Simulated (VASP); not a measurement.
# InGaO (P6/mmm) in VASP: a series of runs, part 2 of 2

VASP 6.6.1.

### Step 3. Relaxation of cell and atoms, PBE

This run uses another cell than the first one, of 17.69 Å³/atom, 0.612 times its volume.

INCAR reads:

```
PREC = Accurate ; ENCUT = 600
EDIFF = 1E-7 ; ISMEAR = 0
SIGMA = 0.15 ; LREAL = False
LASPH = True ; NELM = 100
ALGO = Normal ; ISIF = 3
LWAVE = False ; LCHARG = False
GGA = PE ; IBRION = 2
NSW = 36 ; EDIFFG = -0.08
```

KPOINTS reads:

```
Automatic mesh
0
Gamma
  3 3 2
```

POSCAR reads:

```
InGaO
1.0
    4.1442771800      0.0000000000      0.0000000000
   -2.0721385900      3.5890493200      0.0000000000
    0.0000000000      0.0000000000      7.1349267500
In Ga O
2 2 2
Direct
    0.0000000000      0.0000000000      0.7492926500
    0.0000000000      0.0000000000      0.2507073500
    0.3333333300      0.6666666700      0.5000000000
    0.6666666700      0.3333333300      0.5000000000
    0.0000000000      0.0000000000      0.9286000700
    0.0000000000      0.0000000000      0.0713999300
```

Potentials or basis: VASP PAW PBE potentials, release 64 (In_d, Ga_d, O).

The run is started by

```console
cat potpaw_PBE.64/In_d/POTCAR potpaw_PBE.64/Ga_d/POTCAR potpaw_PBE.64/O/POTCAR > POTCAR
mpirun -np 1 vasp_std > vasp.out
```

OUTCAR:

```text
PREC = Accurate
   ENCUT = 600
   EDIFF = 1E-7
   ISMEAR = 0
   LREAL = False
   LASPH = True
   NELM = 100
   ISIF = 3
   GGA = PE
   IBRION = 2
   NSW = 36
   EDIFFG = -0.08

 ion  position               nearest neighbor table
   1  0.000  0.000  0.749-   5 1.28   6 2.30   3 2.98   4 2.98   4 2.98   3 2.98   4 2.98   3 2.98
                             2 3.56   2 3.58
   2  0.000  0.000  0.251-   6 1.28   5 2.30   3 2.98   4 2.98   4 2.98   3 2.98   4 2.98   3 2.98
                             1 3.56   1 3.58
   3  0.333  0.667  0.500-   4 2.39   4 2.39   4 2.39   1 2.98   2 2.98   2 2.98   1 2.98   2 2.98
                             1 2.98
   4  0.667  0.333  0.500-   3 2.39   3 2.39   3 2.39   1 2.98   2 2.98   1 2.98   2 2.98   1 2.98
                             2 2.98
   5  0.000  0.000  0.929-   6 1.02   1 1.28   2 2.30
   6  0.000  0.000  0.071-   5 1.02   2 1.28   1 2.30

 -----------------------------------------------------------------------------
|                                                                             |
|           W    W    AA    RRRRR   N    N  II  N    N   GGGG   !!!           |
|           W    W   A  A   R    R  NN   N  II  NN   N  G    G  !!!           |
|           W    W  A    A  R    R  N N  N  II  N N  N  G       !!!           |
|           W WW W  AAAAAA  RRRRR   N  N N  II  N  N N  G  GGG   !            |
|           WW  WW  A    A  R   R   N   NN  II  N   NN  G    G                |
[... 474 lines left out ...]
--------------------------------------- Ionic step        2  -------------------------------------------

 number of electron      63.9998080 magnetization

------------------------ aborting loop EDIFF was not reached (unconverged)  ----------------------------

  FORCE on cell =-STRESS in cart. coord.  units (eV):
  Direction    XX          YY          ZZ          XY          YZ          ZX
  --------------------------------------------------------------------------------------
  -------------------------------------------------------------------------------------
  Total      -37.3943821    -37.3943821   -475.8704078      0.0000000      0.0000000     -0.0000000
  in kB     -158.9693533   -158.9693535  -2022.9993594      0.0000000      0.0000000     -0.0000000
  external PRESSURE =    -780.3126887 kB  Pullay stress =       0.0000000 kB
[... 317 lines left out ...]
     37       2.6448      0.00000
     38       3.7770      0.00000

[... ionic steps 4 to 31 ...]

--------------------------------------- Ionic step       32  -------------------------------------------

 number of electron      63.9999992 magnetization

------------------------ aborting loop because EDIFF is reached ----------------------------------------
[... 75 lines left out ...]
--------------------------------------- Ionic step       34  -------------------------------------------

 number of electron      64.0000002 magnetization

 Free energy of the ion-electron system (eV)
  ---------------------------------------------------
  ext. energy  EPLUGINS =         0.00000000
  ---------------------------------------------------
  free energy    TOTEN  =       -19.95079974 eV

  energy without entropy =      -19.91378493  energy(sigma->0) =      -19.93229233

 E-fermi :   1.6723     XC(G=0):  -7.7444

 val. band max:        1.4531466375   @ k =   0.3333   0.0000   0.5000
 cond. band min:       1.7346782557   @ k =   0.0000   0.0000   0.0000
 fundamental gap:      0.2815316182
 Fermi energy:         1.6722981483
[... 277 lines left out ...]
  FREE ENERGIE OF THE ION-ELECTRON SYSTEM (eV)
  ---------------------------------------------------
  free  energy   TOTEN  =       -19.9507997414 eV

  energy  without entropy=      -19.9137849285  energy(sigma->0) =      -19.93229233

 reached required accuracy - stopping structural energy minimisation
```

Wall time 16 min (1 thread of Intel Xeon 6975P-C (Granite Rapids), shared host); peak memory 0.3 GiB.

What came out:

- Free energy: -19.9508 eV
- Relaxed volume: 28.87 Å³/atom
- Relaxed cell: a = 4.788 Å, b = 4.788 Å, c = 8.724 Å, α = 90.00°, β = 90.00°, γ = 120.00°
- Space group after relaxing (to 0.05 Å): P6/mmm (No. 191)
- Energy gained by relaxing: 6556.1 meV/atom
- Ionic steps: 34
- Pressure after relaxing: 0.0 GPa
- Largest force after relaxing: 0.043 eV/Å
- Band gap on the k mesh: zero (band 32 reaches 2.02 eV, above the bottom of band 33 at 1.30 eV)

Forces in eV/Å, atoms in the order of the input:
```
In   0.000  0.000  0.011
In   0.000  0.000 -0.011
Ga   0.000  0.000  0.000
Ga   0.000  0.000  0.000
O    0.000  0.000 -0.043
O    0.000  0.000  0.043
```

Stress tensor (GPa, compression positive):
```
-0.10  0.00  0.00
 0.00 -0.10  0.00
 0.00  0.00  0.07
```

Step by step:
```csv
step,energy change (eV),largest force (eV/Å),pressure (GPa),volume (Å³)
1,0.0000,75.6143,135.64,106.13
2,61.6337,2.1999,-78.03,376.88
3,-29.3207,8.7175,-14.17,214.90
4,-32.4962,9.5328,-9.49,203.00
5,-35.4225,4.1708,5.69,173.83
6,-35.6238,3.9704,1.73,179.03
7,-35.6146,3.4364,2.84,177.37
8,-35.5666,3.5175,3.91,175.88
9,-35.8982,17.8872,5.90,190.15
10,-36.6621,3.9511,2.41,184.48
11,-37.5513,2.3201,-3.00,201.72
12,-37.5537,2.6118,-3.33,202.90
13,-38.1489,0.7105,-3.39,205.16
14,-38.3219,3.4189,-2.85,206.08
15,-38.7814,2.4635,-3.13,202.03
16,-32.4798,19.7802,15.16,188.61
17,-38.6036,4.6318,-2.25,201.61
18,-38.6657,2.4679,-0.21,195.64
19,-38.7481,4.4865,-2.00,199.48
20,-38.8078,3.9143,-1.46,197.61
21,-38.7833,3.0955,-1.22,192.75
22,-38.9868,0.6699,-1.89,195.33
23,-39.1166,0.2990,-1.98,191.57
24,-39.2665,0.3476,-1.85,183.17
25,-39.2756,0.4929,-1.73,180.85
26,-39.3178,0.6311,-0.18,174.28
27,-39.3178,0.6038,-0.21,174.43
28,-39.3315,0.1660,0.11,171.92
29,-39.3315,0.1667,0.11,171.93
30,-39.3332,0.1085,0.15,172.03
31,-39.3345,0.0667,0.23,172.23
32,-39.3356,0.0143,0.13,172.58
33,-39.3361,0.1195,-0.02,173.09
34,-39.3366,0.0425,-0.04,173.23
```

Final structure:
```cif
data_structure
_symmetry_space_group_name_H-M 'P 1'
_symmetry_Int_Tables_number 1
_cell_length_a 4.7884
_cell_length_b 4.7884
_cell_length_c 8.7237
_cell_angle_alpha 90.000
_cell_angle_beta 90.000
_cell_angle_gamma 120.000
_cell_volume 173.23
loop_
_atom_site_label
_atom_site_type_symbol
_atom_site_fract_x
_atom_site_fract_y
_atom_site_fract_z
_atom_site_occupancy
In1 In 0.00000 0.00000 0.31372 1
In2 In 0.00000 0.00000 0.68628 1
Ga1 Ga 0.33333 0.66667 0.50000 1
Ga2 Ga 0.66667 0.33333 0.50000 1
O1 O 0.00000 0.00000 0.07807 1
O2 O 0.00000 0.00000 0.92193 1
```

Caveat: the k points lie up to 0.51 Å⁻¹ apart in the final cell; the standard files for N, O and F lose accuracy on very short bonds; the volume moved by over 15 % at a fixed basis, so the end points are rough; spin-orbit coupling is left out, which moves the levels of the heavy elements; the relaxation stopped at a loose force limit of 0.08 eV/Å, so its end isn't a converged minimum.
